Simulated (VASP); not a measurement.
# TaMnN2 (P6mm) in VASP: notebook

Runs on TaMnN2. Level: PBE. Tasks: single point, relaxation of cell and atoms.

Program: VASP 6.6.1. These are calculated values, not measurements. Logs are shortened: lines on timing, memory, paths and dates and some standing lists are left out, and cuts for length are marked.

## (1) The cell of the first run

Symmetry: P6mm, No. 183, hexagonal system. The conventional cell has a = 3.500 Å, b = 3.500 Å, c = 5.385 Å, α = 90.00°, β = 90.00°, γ = 120.00°. Within 2.7 Å of Ta (site symmetry 6mm) lie 6 N at 2.02 Å and 1 Mn at 2.29 Å. Mn (site symmetry 6mm) has 2 Ta at 2.29 to 3.09 Å and 6 N at 3.08 Å within 3.1 Å. N (site symmetry 3m) has 3 N at 2.02 Å and 3 Ta at 2.02 Å within 2.7 Å.

The cell was generated, and may not be a known phase.

## (2) Single point, PBE, collinear spin, ferromagnetic start

The input, INCAR:

```
  PREC = Accurate
  ENCUT = 520
  EDIFF = 1E-7
  ISMEAR = 0
  SIGMA = 0.1
  LREAL = False
  LASPH = True
  NELM = 150
  ALGO = Normal
  ISIF = 2
  LWAVE = False
  LCHARG = False
  ISPIN = 2
  MAGMOM = 0 4 0 0
  LORBIT = 11
  LMAXMIX = 4
  GGA = PE
  NBANDS = 29
```

The input, KPOINTS:

```
Automatic mesh
0
Gamma
  6 6 4
```

The input, POSCAR:

```
TaMnN2
1.0
    3.4995844700      0.0000000000      0.0000000000
   -1.7497922300      3.0307290500      0.0000000000
    0.0000000000      0.0000000000      5.3850673400
Ta Mn N
1 1 2
Direct
    0.0000000000      0.0000000000      0.4961012800
    0.0000000000      0.0000000000      0.9218508200
    0.3333333300      0.6666666700      0.4893685800
    0.6666666700      0.3333333300      0.4893685800
```

Potentials or basis: VASP PAW PBE potentials, release 64 (Ta_pv, Mn_pv, N).

On the command line:

```bash
$ cat potpaw_PBE.64/Ta_pv/POTCAR potpaw_PBE.64/Mn_pv/POTCAR potpaw_PBE.64/N/POTCAR > POTCAR
$ mpirun -np 1 vasp_std > vasp.out
```

OUTCAR:

```text
PREC = Accurate
   ENCUT = 520
   EDIFF = 1E-7
   ISMEAR = 0
   LREAL = False
   LASPH = True
   NELM = 150
   ISIF = 2
   ISPIN = 2
   LORBIT = 11
   GGA = PE

 ion  position               nearest neighbor table
   1  0.000  0.000  0.496-   3 2.02   4 2.02   3 2.02   4 2.02   4 2.02   3 2.02   2 2.29   2 3.09

   2  0.000  0.000  0.922-   1 2.29   1 3.09
   3  0.333  0.667  0.489-   1 2.02   1 2.02   1 2.02
   4  0.667  0.333  0.489-   1 2.02   1 2.02   1 2.02

  LATTYP: Found a hexagonal cell.
 ALAT       =     3.4995844700
 C/A-ratio  =     1.5387733561

  Lattice vectors:

 A1 = (   3.4995844700,   0.0000000000,   0.0000000000)
 A2 = (  -1.7497922300,   3.0307290500,   0.0000000000)
 A3 = (   0.0000000000,   0.0000000000,   5.3850673400)

Analysis of symmetry for initial positions (statically):
=====================================================================
 Subroutine PRICEL returns:
 Original cell was already a primitive cell.

 Routine SETGRP: Setting up the symmetry group for a
 hexagonal supercell.

 Subroutine GETGRP returns: Found 12 space group operations
 (whereof 12 operations were pure point group operations)
 out of a pool of 24 trial point group operations.

The static configuration has the point symmetry C_6v.

Analysis of symmetry for dynamics (positions and initial velocities):
=====================================================================
 Subroutine PRICEL returns:
 Original cell was already a primitive cell.

 Routine SETGRP: Setting up the symmetry group for a
 hexagonal supercell.

 Subroutine GETGRP returns: Found 12 space group operations
 (whereof 12 operations were pure point group operations)
 out of a pool of 24 trial point group operations.

The dynamic configuration has the point symmetry C_6v.

Analysis of structural, dynamic, and magnetic symmetry:
=====================================================================
 Subroutine PRICEL returns:
 Original cell was already a primitive cell.

 Routine SETGRP: Setting up the symmetry group for a
 hexagonal supercell.

 Subroutine GETGRP returns: Found 12 space group operations
 (whereof 12 operations were pure point group operations)
 out of a pool of 24 trial point group operations.

The overall configuration has the point symmetry C_6v.

 Subroutine INISYM returns: Found 12 space group operations
 (whereof 12 operations are pure point group operations),
 and found     1 'primitive' translations

----------------------------------------------------------------------------------------

                                     Primitive cell

  volume of cell :      57.1156

  direct lattice vectors                    reciprocal lattice vectors
     3.499584470  0.000000000  0.000000000     0.285748211  0.164976806  0.000000000
    -1.749792230  3.030729050  0.000000000     0.000000000  0.329953613  0.000000000
     0.000000000  0.000000000  5.385067340     0.000000000  0.000000000  0.185698699

  length of vectors
     3.499584470  3.499584464  5.385067340     0.329953612  0.329953613  0.185698699

  position of ions in fractional coordinates (direct lattice)
     0.000000000  0.000000000  0.496101280
     0.000000000  0.000000000  0.921850820
     0.333333330  0.666666670  0.489368580
     0.666666670  0.333333330  0.489368580

  ion indices of the primitive-cell ions
   primitive index   ion index
                 1           1
                 2           2
                 3           3
                 4           4

----------------------------------------------------------------------------------------

 KPOINTS: Automatic mesh

Automatic generation of k-mesh.
 Grid dimensions read from file:
 generate k-points for:    6    6    4

 Generating k-lattice:

  Cartesian coordinates                     Fractional coordinates (reciprocal lattice)
     0.047624702  0.027496134  0.000000000     0.166666667  0.000000000  0.000000000
     0.000000000  0.054992269  0.000000000     0.000000000  0.166666667  0.000000000
     0.000000000  0.000000000  0.046424675     0.000000000  0.000000000  0.250000000

  Length of vectors
     0.054992269  0.054992269  0.046424675

  Shift w.r.t. Gamma in fractional coordinates (k-lattice)
     0.000000000  0.000000000  0.000000000

 Subroutine IBZKPT returns following result:
 ===========================================

 Found     21 irreducible k-points:

 Following reciprocal coordinates:
            Coordinates               Weight
  0.000000  0.000000  0.000000      1.000000
  0.166667 -0.000000  0.000000      6.000000
  0.333333 -0.000000  0.000000      6.000000
  0.500000 -0.000000  0.000000      3.000000
  0.166667  0.166667  0.000000      6.000000
  0.333333  0.166667  0.000000     12.000000
[... 13 lines left out ...]
  0.333333  0.166667  0.500000     12.000000
  0.333333  0.333333  0.500000      2.000000
   k-points           NKPTS =     21   k-points in BZ     NKDIM =     21   number of bands    NBANDS=     29
   number of dos      NEDOS =    301   number of ions     NIONS =      4
   total plane-waves  NPLWV =  31360
   dimension x,y,z NGX =    28 NGY =   28 NGZ =   40
   dimension x,y,z NGXF=    56 NGYF=   56 NGZF=   80
   ions per type =               1   1   2
   NGX,Y,Z   is equivalent  to a cutoff of  13.30, 13.30, 12.35 a.u.
   NGXF,Y,Z  is equivalent  to a cutoff of  26.60, 26.60, 24.70 a.u.
 SYSTEM =  unknown system
   PREC   = accura    normal or accurate (medium, high low for compatibility)
   ISTART =      0    job   : 0-new  1-cont  2-samecut
   ICHARG =      2    charge: 1-file 2-atom 10-const
   ISPIN  =      2    spin polarized calculation?
   LNONCOLLINEAR =      F non collinear calculations
   LSORBIT =      F    spin-orbit coupling
   LASPH  =      T    aspherical Exc in radial PAW
   ENCUT  =  520.0 eV  38.22 Ry    6.18 a.u.   6.51  6.51 10.01*2*pi/ulx,y,z
   NELM   =    150;   NELMIN=  2; NELMDL= -5     # of ELM steps
   EDIFF  = 0.1E-06   stopping-criterion for ELM
   LREAL  =      F    real-space projection
   EDIFFG = 0.1E-05   stopping-criterion for IOM
   NSW    =      0    number of steps for IOM
   IBRION =     -1    ionic relax: 0-MD 1-quasi-New 2-CG
   NFREE  =      0    steps in history (QN), initial steepest desc. (CG)
   ISIF   =      2    stress and relaxation
   ISYM   =      2    0-nonsym 1-usesym 2-fastsym
   POTIM  = 0.5000    time-step for ionic-motion
   TEBEG  =    0.0;   TEEND  =   0.0 temperature during run
   PSTRESS=    0.0 pullay stress
   NELECT =      34.0000    total number of electrons
   NUPDOWN=      -1.0000    fix difference up-down
   EMIN   =  10.00;   EMAX   =-10.00  energy-range for DOS
   EFERMI =   0.00;   METHOD = LEGACY
   ISMEAR =     0;   SIGMA  =   0.10  broadening in eV -4-tet -1-fermi 0-gaus
   EFERMI_NEDOS =   21; number of points for ismear=-14 and -15
   IALGO  =     38    algorithm
   IMIX   =      4    mixing-type and parameters
     AMIX     =   0.40;   BMIX     =  1.00
     AMIX_MAG =   1.60;   BMIX_MAG =  1.00
  volume/ion in A,a.u.               =      14.28        96.36
  Fermi-wavevector in a.u.,A,eV,Ry     =   1.377155  2.602446 25.804218  1.896557
  Thomas-Fermi vector in A             =   2.502334
   LORBIT       =     11    0 simple, 1 ext, 2 COOP (PROOUT), +10 PAW based schemes
   GGA     = PE    functional components
   LHFCALC =     F    Hartree Fock is set to
   AEXX    =    0.0000 exact exchange contribution
   IVDW    =     0    specifies the selected vdW correction
   LEPSILON=     F    determine dielectric tensor
   LRPA    =     F    only Hartree local field effects (RPA)
 spin polarized calculation
 Gauss-broadening in eV      SIGMA  =   0.10
  energy-cutoff  :      520.00
  volume of cell :       57.12
 maximum number of plane-waves:      1568
 NGX is ok and might be reduce to    28

 number of electron      33.9999988 magnetization       4.3126298

 Free energy of the ion-electron system (eV)
  ---------------------------------------------------
  ext. energy  EPLUGINS =         0.00000000
  ---------------------------------------------------
  free energy    TOTEN  =       -31.08674933 eV

  energy without entropy =      -31.07224570  energy(sigma->0) =      -31.07949751

 E-fermi :   4.8074     XC(G=0): -10.8665

 val. band max:        4.7944793223   @ k =   0.5000  -0.0000   0.5000
 cond. band min:       4.8175580601   @ k =   0.0000   0.0000   0.0000
 fundamental gap:      0.0230787378
 Fermi energy:         4.8074311539

 spin component 1

 k-point     1 :       0.0000    0.0000    0.0000
  band No.  band energies     occupation
      1     -45.3913      1.00000
      2     -45.3913      1.00000
      3     -45.0070      1.00000
      4     -29.3115      1.00000
      5     -29.2499      1.00000
      6     -29.2499      1.00000
[... 639 lines left out ...]
      6     -29.2863      1.00000
[... 21 lines left out ...]
     28      13.5389      0.00000
     29      13.5389      0.00000
 Fermi energy:         4.8074311539

 spin component 2

 k-point     1 :       0.0000    0.0000    0.0000
  band No.  band energies     occupation
      1     -41.3922      1.00000
      2     -41.1955      1.00000
      3     -41.1955      1.00000
      4     -29.4736      1.00000
      5     -29.3434      1.00000
      6     -29.3434      1.00000
[... 661 lines left out ...]
     28      14.2462      0.00000
     29      14.2462      0.00000

------------------------ aborting loop because EDIFF is reached ----------------------------------------

  FORCE on cell =-STRESS in cart. coord.  units (eV):
  Direction    XX          YY          ZZ          XY          YZ          ZX
  --------------------------------------------------------------------------------------
  -------------------------------------------------------------------------------------
  Total       14.8980620     14.8980620      8.0652523      0.0000000      0.0000000      0.0000000
  in kB      417.9127571    417.9127561    226.2423008      0.0000007      0.0000000      0.0000000
  external PRESSURE =     354.0226047 kB  Pullay stress =       0.0000000 kB

 VOLUME and BASIS-vectors are now :
 -----------------------------------------------------------------------------
  energy-cutoff  :      520.00
  volume of cell :       57.12
      direct lattice vectors                 reciprocal lattice vectors
     3.499584470  0.000000000  0.000000000     0.285748211  0.164976806  0.000000000
    -1.749792230  3.030729050  0.000000000     0.000000000  0.329953613  0.000000000
     0.000000000  0.000000000  5.385067340     0.000000000  0.000000000  0.185698699

 POSITION                                       TOTAL-FORCE (eV/Angst)
 -----------------------------------------------------------------------------------
      0.00000      0.00000      2.67154        -0.000000     -0.000000     -3.848214
      0.00000      0.00000      4.96423        -0.000000      0.000000      3.818190
     -0.00000      2.02049      2.63528         0.000000      0.000000      0.015012
      1.74979      1.01024      2.63528        -0.000000     -0.000000      0.015012
 -----------------------------------------------------------------------------------
    total drift:                               -0.000000     -0.000000      0.000984

  FREE ENERGIE OF THE ION-ELECTRON SYSTEM (eV)
  ---------------------------------------------------
  free  energy   TOTEN  =       -31.0867493314 eV

  energy  without entropy=      -31.0722456958  energy(sigma->0) =      -31.07949751

 total charge

# of ion       s       p       d       tot
------------------------------------------
    1        0.434   6.305   2.650   9.389
    2        0.364   6.102   5.046  11.511
    3        1.337   2.388   0.000   3.724
    4        1.337   2.388   0.000   3.724
--------------------------------------------------
tot          3.471  17.182   7.695  28.348

 magnetization (x)

# of ion       s       p       d       tot
------------------------------------------
    1       -0.017   0.004  -0.181  -0.194
    2        0.068   0.015   3.755   3.837
    3        0.005   0.108   0.000   0.113
    4        0.005   0.108   0.000   0.113
--------------------------------------------------
tot          0.062   0.234   3.573   3.869
```

It took 75 s on 1 thread of Intel Xeon Platinum 8488C (Sapphire Rapids), shared host; peak memory 0.23 GiB.

Results:

- Free energy: -31.0867 eV
- Pressure: 35.4 GPa
- Largest force: 3.848 eV/Å
- Net moment: 4.31 μB per cell
- Site moments: Ta -0.19; Mn +3.84; N +0.11 μB
- Valence electrons inside the program's atomic spheres: Ta 9.39; Mn 11.51; N 3.72

Forces in eV/Å, atoms in the order of the input:
```
Ta   0.000  0.000 -3.848
Mn   0.000  0.000  3.818
N    0.000  0.000  0.015
N    0.000  0.000  0.015
```

Stress tensor (GPa, compression positive):
```
41.79  0.00  0.00
 0.00 41.79  0.00
 0.00  0.00 22.62
```

Caveat: the stress differs along the axes, from 23 to 42 GPa; spin-orbit coupling is left out, which moves the levels of the heavy elements; a cell with one magnetic atom can't hold antiferromagnetic order, which such compounds often take; forces of over 1 eV/Å act on the atoms, so gaps and moduli don't describe the material at rest. With open d or f shells a metallic result of PBE can be an artefact of self-interaction; +U or a hybrid may open a gap.

## (3) Single point, PBE, collinear spin, ferromagnetic start

This run uses another cell than the first one, of 15.09 Å³/atom.

The input, INCAR:

```
ALGO = Normal ; EDIFF = 1E-6
ENCUT = 520 ; GGA = PE
ISIF = 2 ; ISMEAR = 0
ISPIN = 2 ; LASPH = True
LCHARG = False ; LMAXMIX = 4
LORBIT = 11 ; LREAL = False
LWAVE = False ; MAGMOM = 0 4 0 0
NBANDS = 29 ; NELM = 150
PREC = Accurate ; SIGMA = 0.1
```

The input, KPOINTS:

```
k-points
0
Gamma
  6 6 4
```

The input, POSCAR:

```
TaMnN2
1.0
    3.5850571998     -0.0000000030      0.0000000000
   -1.7925285973      3.1047506105      0.0000000000
    0.0000000000      0.0000000000      5.4240298521
Ta Mn N
1 1 2
Direct
    0.0000000000      0.0000000000      0.4227387246
    0.0000000000      0.0000000000      0.9008061023
    0.3333333333      0.6666666667      0.5365722165
    0.6666666667      0.3333333333      0.5365722165
```

Potentials or basis: VASP PAW PBE potentials, release 64 (Ta_pv, Mn_pv, N).

On the command line:

```bash
$ cat potpaw_PBE.64/Ta_pv/POTCAR potpaw_PBE.64/Mn_pv/POTCAR potpaw_PBE.64/N/POTCAR > POTCAR
$ mpirun -np 1 vasp_std > vasp.out
```

OUTCAR:

```text
EDIFF = 1E-6
   ENCUT = 520
   GGA = PE
   ISIF = 2
   ISMEAR = 0
   ISPIN = 2
   LASPH = True
   LORBIT = 11
   LREAL = False
   NELM = 150
   PREC = Accurate

 ion  position               nearest neighbor table
   1  0.000  0.000  0.423-   3 2.16   4 2.16   3 2.16   4 2.16   4 2.16   3 2.16   2 2.59   2 2.83

   2  0.000  0.000  0.901-   1 2.59   1 2.83
   3  0.333  0.667  0.537-   1 2.16   1 2.16   1 2.16
[... 1569 lines left out ...]
  energy-cutoff  :      520.00
  volume of cell :       60.37
      direct lattice vectors                 reciprocal lattice vectors
     3.585057200 -0.000000003  0.000000000     0.278935578  0.161043530  0.000000000
    -1.792528597  3.104750611  0.000000000     0.000000000  0.322087061  0.000000000
     0.000000000  0.000000000  5.424029852     0.000000000  0.000000000  0.184364767

 POSITION                                       TOTAL-FORCE (eV/Angst)
 -----------------------------------------------------------------------------------
      0.00000      0.00000      2.29295         0.000000      0.000000     -0.035131
      0.00000      0.00000      4.88600         0.000000      0.000000      0.004171
      0.00000      2.06983      2.91038        -0.000000      0.000000      0.015480
      1.79253      1.03492      2.91038         0.000000     -0.000000      0.015480
 -----------------------------------------------------------------------------------
    total drift:                                0.000000      0.000000     -0.000252

  FREE ENERGIE OF THE ION-ELECTRON SYSTEM (eV)
  ---------------------------------------------------
  free  energy   TOTEN  =       -33.2753697727 eV

  energy  without entropy=      -33.2604709703  energy(sigma->0) =      -33.26792037

 total charge

# of ion       s       p       d       tot
------------------------------------------
    1        0.342   6.189   2.410   8.942
    2        0.283   6.107   4.943  11.334
    3        1.327   2.276   0.000   3.603
    4        1.327   2.276   0.000   3.603
--------------------------------------------------
tot          3.279  16.849   7.354  27.482

 magnetization (x)

# of ion       s       p       d       tot
------------------------------------------
    1       -0.005   0.009  -0.043  -0.039
    2        0.067   0.020   4.037   4.125
    3        0.006  -0.025   0.000  -0.020
    4        0.006  -0.025   0.000  -0.020
--------------------------------------------------
tot          0.073  -0.021   3.994   4.046
```

Run time: 81 s. Hardware: 1 thread of Intel Xeon Platinum 8488C (Sapphire Rapids), shared host; peak memory 0.23 GiB.

What came out:

```
Free energy                                           : -33.2754 eV
Pressure                                              : 0.4 GPa
Largest force                                         : 0.035 eV/Å
Net moment                                            : 4.36 μB per cell
Site moments                                          : Ta -0.04; Mn +4.12; N -0.02 μB
Valence electrons inside the program's atomic spheres : Ta 8.94; Mn 11.33; N 3.60
```

Forces in eV/Å, atoms in the order of the input:
```
Ta   0.000  0.000 -0.035
Mn   0.000  0.000  0.004
N    0.000  0.000  0.015
N    0.000  0.000  0.015
```

Levels at points of the mesh, in eV from the Fermi level:
Spin up:
```csv
k point,band 17,band 18,band 19,band 20,band 21,band 22
"(0.00, 0.00, 0.00)",-2.72,-0.51,-0.51,0.41,4.65,4.65
"(0.50, 0.00, 0.00)",-2.01,-0.80,-0.29,0.15,1.12,2.73
"(0.00, 0.00, 0.50)",-2.30,-0.90,-0.90,0.38,1.13,4.59
"(0.50, 0.00, 0.50)",-1.81,-0.82,-0.32,1.00,1.45,2.29
```
Spin down:
```
           k point  band 12  band 13  band 14  band 15  band 16  band 17  band 18  band 19
(0.00, 0.00, 0.00)    -3.14    -1.42    -1.42    -0.68     0.25     1.18     1.18     1.93
(0.50, 0.00, 0.00)    -2.79    -1.58    -0.86    -0.07     0.42     0.91     1.13     1.83
(0.00, 0.00, 0.50)    -2.07    -1.24    -1.24     0.22     0.23     1.12     1.12     1.63
(0.50, 0.00, 0.50)    -2.96    -0.85    -0.21     0.27     0.52     1.01     1.16     1.44
```

Caveat: spin-orbit coupling is left out, which moves the levels of the heavy elements; a cell with one magnetic atom can't hold antiferromagnetic order, which such compounds often take.

[end of part 1 of 2]
